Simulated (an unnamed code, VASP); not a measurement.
Sn in VASP and in the unnamed code

The input POSCAR:

```
Sn
1.0
    0.0000000000      3.1157760000      3.2456000000
    3.1157760000      0.0000000000      3.2456000000
    3.1157760000      3.1157760000      0.0000000000
Sn
2
Direct
    0.5000000000      0.5000000000      0.5000000000
    0.7500000000      0.7500000000      0.7500000000
```

INCAR.step1

```
SYSTEM = Sn
  PREC = Accurate
  ENCUT = 550
  ISMEAR = 0
  SIGMA = 0.15
  LREAL = .FALSE.
  LASPH = .TRUE.
  NELM = 120
  NBANDS = 21
  GGA = PE
  ALGO = Normal
  EDIFF = 1E-5
  LWAVE = .TRUE.
  LCHARG = .FALSE.
  GGA_COMPAT = .FALSE.
```

File INCAR.step2:

```
SYSTEM = Sn
  PREC = Accurate
  ENCUT = 550
  EDIFF = 1E-6
  ISMEAR = 0
  SIGMA = 0.15
  LREAL = .FALSE.
  LASPH = .TRUE.
  NELM = 120
  ALGO = Normal
  ISIF = 2
  LWAVE = .FALSE.
  LCHARG = .FALSE.
  METAGGA = R2SCAN
  LMIXTAU = .TRUE.
  NBANDS = 21
  ISTART = 1
  GGA_COMPAT = .FALSE.
```

Contents of KPOINTS:

```
regular mesh
0
G
  12 12 12
  0 0 0
```

Input for the unnamed code:

```yaml
crystal:
  lattice:
    - [0.0, 3.115776, 3.2456]
    - [3.115776, 0.0, 3.2456]
    - [3.115776, 3.115776, 0.0]
  atoms:
    - { symbol: Sn, position: [0.5, 0.5, 0.5] }
    - { symbol: Sn, position: [0.75, 0.75, 0.75] }
basis:
  ecutwfc: 500
kpoints:
  mp_grid: { grid: [12, 12, 12] }
hamiltonian:
  xc: r2scan
scf:
  occupations: { method: gaussian, width: 0.15 }
output:
  forces: true
  stress: true
  eigenvalues: true
```

Change from the starting cell: strain -0.040 along x and y, +0.000 along z, atoms carried along.

Alike in both runs: task single point; functional r2SCAN; k mesh 12 × 12 × 12; occupations gaussian, width 0.15 eV; no spin polarisation.

|  | VASP | unnamed code |
| --- | --- | --- |
| version | VASP 6.6.1 | unnamed code |
| potentials or method | VASP PAW PBE potentials, release 64 (Sn_d) | scalar-relativistic, plane waves, PAW |
| plane-wave cutoff (eV) | 550 | 500 |
| valence electrons in the cell | 28 | 28 |

|  | VASP | unnamed code | unnamed code less VASP |
| --- | --- | --- | --- |
| gap on the k mesh at the Fermi level (eV) | 0.13 | 0.13 | -0.002 |
| least direct gap on the mesh (eV) | 0.13 | 0.13 | -0.002 |
| pressure (GPa) | 6.6 | 6.6 | 0.00 |
| traceless stress, the component that is largest in VASP (GPa) | -1.07 | -1.07 | -0.001 |

VASP's potentials were made for PBE, not for r2SCAN. With one functional, cell and mesh, what is left measures potentials, basis and numerics.

Cost of the runs:

- unnamed code: 45 s of wall time on 1 thread of an Intel Xeon at 2.5 GHz (Skylake/Cascade Lake), started by `dft run input.yaml --threads 1 --pin off --max-ram 2560MiB --backend cpu --events-out ev --progress --plain --runs-dir out`.

Each time is that of a single run on a shared host, so it is rough. A time includes anything else that the run computed. The unnamed code was a development build. These times show the scale of the cost.
